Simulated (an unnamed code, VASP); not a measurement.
## Al16As16H: VASP beside the unnamed code

```
CELL_PARAMETERS angstrom
-5.72791 5.72791 -5.72791
-5.72791 -5.72791 5.72791
5.72791 5.72791 5.72791
ATOMIC_POSITIONS crystal
Al 0.75074 0.75074 0.50230
Al 0.50156 0.00000 0.49926
Al 0.49844 0.74770 0.74844
Al 0.24260 0.24260 0.49260
Al 0.24926 0.00000 0.75156
Al 0.25230 0.75074 0.00074
Al 0.00000 0.50156 0.49926
Al 0.00000 0.24926 0.75156
Al 0.00000 0.00000 0.00740
Al 0.00000 0.75740 0.25000
Al 0.74770 0.49844 0.74844
Al 0.75074 0.25230 0.00074
Al 0.75740 0.00000 0.25000
Al 0.49844 0.49844 0.99770
Al 0.50156 0.24926 0.25000
Al 0.24926 0.50156 0.25000
As 0.00000 0.00000 0.75374
As 0.75000 0.25000 0.75000
As 0.74725 0.00000 0.99725
As 0.49626 0.49626 0.74626
As 0.50000 0.25000 0.00000
As 0.50374 0.00000 0.25000
As 0.25000 0.75000 0.75000
As 0.25000 0.50000 0.00000
As 0.25275 0.25275 0.25000
As 0.25275 0.00000 0.50275
As 0.00000 0.74725 0.99725
As 0.00000 0.50374 0.25000
As 0.00000 0.25275 0.50275
As 0.74725 0.74725 0.25000
As 0.75000 0.50000 0.50000
As 0.50000 0.75000 0.50000
H 0.00000 0.00000 0.25000
```

Alike in both runs: functional PBE; k mesh 3 × 3 × 3; occupations gaussian, width 0.01 eV; collinear spin.

The unnamed code relaxed the structure, and its values are those at the end. VASP's run is a single point on that final structure, the one shown.

```csv
,VASP,unnamed code
version,VASP 6.6.1,unnamed code
potentials or method,"VASP PAW PBE potentials, release 64 (Al, As, H)","scalar-relativistic, plane waves, PAW"
plane-wave cutoff (eV),520,420
valence electrons in the cell,129,289
```

```tsv
	VASP	unnamed code	unnamed code less VASP
gap on the k mesh at the Fermi level (eV)	none	none	-
rms of the force components (eV/Å)	0.004	0.002	-0.0023
net moment per atom (μB)	0.03	0.03	0.000
size of the moment on the site where the two differ most (μB)	0.21	0.41	+0.196
```

Site moments also hang on the region over which each program counts them. A gap of «none» marks a metal or a gap that the smearing closes. VASP's potentials hold 129 valence electrons a cell and the unnamed code's 289, so a difference there can come from the potentials and not from the codes.

Cost of the runs:

- unnamed code: 148 s of wall time on 4 threads of an Arm Neoverse V2, started by `dft run input.yaml --threads 4 --pin off --max-ram 10240MiB --backend cpu --events-out ev --progress --plain --runs-dir out`.

Each run was timed once on a shared host, so it is rough. The unnamed code's time covers its whole relaxation, of 3 steps. The unnamed code was a development build.
